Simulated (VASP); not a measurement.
# Al3Cl: single point with PBE

Al3Cl:

```xyz
4
Lattice="1.5346 -2.6420 0.0000 1.5346 2.6420 0.0000 0.0000 0.0000 9.0627" Properties=species:S:1:pos:R:3 pbc="T T T"
Al    1.5346    0.0000    6.8832
Al    0.0000    0.0000    4.5314
Al    1.5346    0.0000    2.1795
Cl    0.0000    0.0000    0.0000
```

The cell was generated, and may not be a known phase.

* Program: VASP 6.6.1
* Task: single point
* Functional: PBE
* Potentials or basis: VASP PAW PBE potentials, release 64 (Al, Cl)
* Cutoff: 500 eV
* k mesh: 7 × 7 × 2
* Occupations: gaussian, width 0.2 eV
* Spin: no spin polarisation
* Dipole correction: no
* Further INCAR settings: ALGO = Normal; EDIFF = 1e-06; NBANDS = 16

```json
{
  "Pressure": "0.1 GPa",
  "Band gap on the k mesh": "zero (bands 8 and 9 overlap by 2.65 eV)"
}
```

Stress tensor (GPa, compression positive):
```
-0.15  0.00  0.00
 0.00  0.64  0.00
 0.00  0.00 -0.20
```

Levels at points of the mesh, in eV from the Fermi level:
```tsv
k point	band 6	band 7	band 8	band 9	band 10	band 11
(0.00, 0.00, 0.00)	-1.94	-1.43	1.70	3.47	7.37	8.65
(0.00, 0.00, 0.50)	-1.94	-1.43	-0.91	5.68	6.50	8.36
```

Run time: 23 s on 1 thread of Intel(R) Xeon(R) Processor (Emerald Rapids), on a shared host, peak memory 0.19 GiB.
